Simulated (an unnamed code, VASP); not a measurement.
**Two plane-wave programs on WS2**

The input INCAR:

```
ALGO     = Normal         # electronic algorithm
EDIFF    = 1E-7           # SCF threshold, eV
ENCUT    = 520            # plane-wave cutoff, eV
GGA      = PE             # functional
ISIF     = 2              # what is computed and relaxed
ISMEAR   = 0              # smearing method
IVDW     = 12             # dispersion correction
LASPH    = True           # aspherical terms in the spheres
LCHARG   = False          # write CHGCAR
LREAL    = False          # projectors in reciprocal space
LWAVE    = False          # write WAVECAR
NBANDS   = 20             # bands
NELM     = 100            # most SCF steps
PREC     = Accurate       # precision mode
SIGMA    = 0.05           # smearing width, eV
```

The input KPOINTS:

```
k-points
0
Gamma
  12 12 12
```

Contents of POSCAR:

```
WS2
1.0
    1.5944000000      0.9205272692      6.0395756060
   -1.5944000000      0.9205272692      6.0395756060
    0.0000000000     -1.8410545384      6.0395756060
W S
1 2
Direct
    0.9993440419      0.9993440419      0.9993440419
    0.7527816504      0.7527816504      0.7527816504
    0.5791743077      0.5791743077      0.5791743077
```

Input for the unnamed code:

```yaml
crystal:
  lattice:
    - [1.5944, 0.9205272692, 6.039575606]
    - [-1.5944, 0.9205272692, 6.039575606]
    - [0.0, -1.8410545384, 6.039575606]
  atoms:
    - { symbol: W, position: [0.9993440419, 0.9993440419, 0.9993440419] }
    - { symbol: S, position: [0.7527816504, 0.7527816504, 0.7527816504] }
    - { symbol: S, position: [0.5791743077, 0.5791743077, 0.5791743077] }
basis:
  ecutwfc: 420
kpoints:
  mp_grid: { grid: [12, 12, 12] }
hamiltonian:
  xc: pbe
  pseudopotentials: { kind: paw, paw: { folder: soft_1 } }
  dispersion: d3bj
scf:
  occupations: { method: gaussian, width: 0.05 }
output:
  forces: true
  stress: true
  eigenvalues: true
```

Alike in both runs: task single point; functional PBE; dispersion D3(BJ); k mesh 12 × 12 × 12; occupations gaussian, width 0.05 eV; no spin polarisation.

|  | VASP | unnamed code |
| --- | --- | --- |
| version | VASP 6.6.1 | unnamed code |
| potentials or method | VASP PAW PBE potentials, release 64 (W_sv, S) | scalar-relativistic, plane waves, PAW |
| plane-wave cutoff (eV) | 520 | 420 |
| valence electrons in the cell | 26 | 26 |

The unnamed code gave:

- gap on the k mesh at the Fermi level (eV): 0.91
- least direct gap on the mesh (eV): 1.80
- pressure (GPa): -3.1
- traceless stress, the component that is largest in VASP (GPa): 1.00
- rms of the force components (eV/Å): 0.102

Estimate VASP's values.

gap on the k mesh at the Fermi level (eV): 0.93; least direct gap on the mesh (eV): 1.81; pressure (GPa): -3.2; traceless stress, the component that is largest in VASP (GPa): 1.01; rms of the force components (eV/Å): 0.101.

Atom by atom the forces differ by 0.001 eV/Å (rms over components).

Neither program's run includes spin-orbit coupling.

Time and hardware:

|  | unnamed code | VASP |
| --- | --- | --- |
| wall time | 19 s | not given |
| run on | 1 thread | 1 core |
| processor | Arm Neoverse V1 | AMD EPYC 9R45 (Zen 5) |
| launch command | `dft run input.yaml --threads 1 --pin off --max-ram 2048MiB --backend cpu --events-out ev --progress --plain --runs-dir out` | `mpirun -np 1 vasp_std > vasp.out` |

Each time is that of a single run on a host shared with other jobs, which can slow it. A time includes anything else that the run computed. The unnamed code was a development build. These times show the scale of the cost.
